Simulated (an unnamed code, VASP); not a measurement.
## One calculation of Ba, two programs

```
Ba
1.0
     4.07163    0.00000    0.00000
     0.00000    4.07163    0.00000
     0.00000    0.00000    4.07163
Ba
1
Cartesian
  0.0000 0.0000 0.0000
```

Alike in both runs: task relaxation of cell and atoms; functional PBEsol; k mesh 8 × 8 × 8; occupations fermi-dirac, width 0.1 eV; no spin polarisation.

```csv
,VASP,unnamed code
version,VASP 6.6.1,unnamed code
potentials or method,"VASP PAW PBE potentials, release 64 (Ba_sv), cutoff 600 eV","plane waves (420 eV) with PAW, scalar-relativistic"
valence electrons in the cell,10,10
```

The unnamed code gave:

```
relaxed volume (Å³/atom)                                     : 55.22
relaxed cell length with the largest relative difference (Å) : 3.808
```

Problem. Estimate VASP's values.

Solution. Relaxed volume (Å³/atom): 56.65; relaxed cell length with the largest relative difference (Å): 3.841.

VASP's potentials were made for PBE, not for PBEsol, and the unnamed code warns of the same on its side.

Neither program's run includes spin-orbit coupling. Noted on VASP's run: the volume moved by over 15 %.
